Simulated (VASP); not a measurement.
## TmSb2Cl2: relaxation of cell and atoms with PBE

TmSb2Cl2:

```
Tm Sb Cl
1.0
     5.47429    0.00000    0.00000
    -2.73715    4.74088    0.00000
     0.00000    0.00000    6.97585
Tm Sb Cl
1 2 2
Direct
  0.00000 0.00000 0.50000
  0.66667 0.33333 0.56182
  0.33333 0.66667 0.43818
  0.66667 0.33333 0.19861
  0.33333 0.66667 0.80139
```

The cell was generated, and may not be a known phase.

```yaml
Program: VASP 6.6.1
Task: relaxation of cell and atoms
Functional: PBE
Potentials_or_basis: VASP PAW PBE potentials, release 64 (Tm_3, Sb, Cl), 4f in core
Cutoff: 500 eV
k_mesh: 12 × 12 × 6
Occupations: gaussian, width 0.1 eV
Spin: no spin polarisation
Dipole_correction: no
Further_INCAR_settings: ALGO = Normal; EDIFF = 1e-07; IBRION = 2; EDIFFG = -0.01; NSW = 100; ISIF = 3
```

```
Relaxed volume                        : 36.31 Å³/atom
Relaxed cell                          : a = 5.486 Å, b = 5.486 Å, c = 6.967 Å, α = 90.00°, β = 90.00°, γ = 120.00°
Space group after relaxing (to 0.1 Å) : P-3m1 (No. 164)
Energy gained by relaxing             : 0.1 meV/atom
Ionic steps                           : 2
Pressure after relaxing               : 0.0 GPa
Largest force after relaxing          : 0.005 eV/Å
Band gap on the k mesh                : zero (an odd number of electrons rules out a gap without spin polarisation)
```

Forces in eV/Å, atoms in the order of the input:
```
Tm   0.000  0.000  0.000
Sb   0.000  0.000  0.005
Sb   0.000  0.000 -0.005
Cl   0.000  0.000  0.001
Cl   0.000  0.000 -0.001
```

Step by step:
```tsv
step	energy change (eV)	largest force (eV/Å)	pressure (GPa)	volume (Å³)
1	0.0000	0.0277	0.09	181.04
2	-0.0006	0.0055	0.00	181.57
```

Final structure:
```yaml
crystal:
  lattice:
    - [5.48555, 0.00000, 0.00000]
    - [-2.74278, 4.75063, 0.00000]
    - [0.00000, 0.00000, 6.96741]
  atoms:
    - { symbol: Tm, position: [0.00000, 0.00000, 0.50000] }
    - { symbol: Sb, position: [0.66667, 0.33333, 0.56181] }
    - { symbol: Sb, position: [0.33333, 0.66667, 0.43819] }
    - { symbol: Cl, position: [0.66667, 0.33333, 0.19880] }
    - { symbol: Cl, position: [0.33333, 0.66667, 0.80120] }
```

Levels at points of the mesh, in eV from the Fermi level:
| k point | band 14 | band 15 | band 16 | band 17 | band 18 | band 19 | band 20 |
| --- | --- | --- | --- | --- | --- | --- | --- |
| (0.00, 0.00, 0.00) | -2.33 | -2.33 | -0.05 | -0.05 | 0.47 | 1.56 | 1.56 |
| (0.50, 0.00, 0.00) | -2.45 | -1.87 | -0.45 | 0.16 | 0.83 | 1.28 | 1.78 |
| (0.00, 0.00, 0.50) | -2.30 | -2.30 | -0.08 | -0.08 | 0.21 | 0.61 | 1.52 |
| (0.50, 0.00, 0.50) | -2.63 | -1.77 | -0.46 | -0.03 | 0.53 | 1.46 | 1.64 |

Wall time 13 min on 1 thread of Intel(R) Xeon(R) Platinum 8375C CPU @ 2.90GHz (Ice Lake), on a shared host, peak memory 0.57 GiB.

Caveat: spin-orbit coupling is left out, which moves the levels of the heavy elements; the 4f electrons are frozen in the core, so they carry no moment and show no levels; an odd number of electrons without spin polarisation forces a metal; a magnetic or distorted state may lie lower; the run has no spin polarisation. With open d or f shells a metallic result of PBE can be an artefact of self-interaction; +U or a hybrid may open a gap.
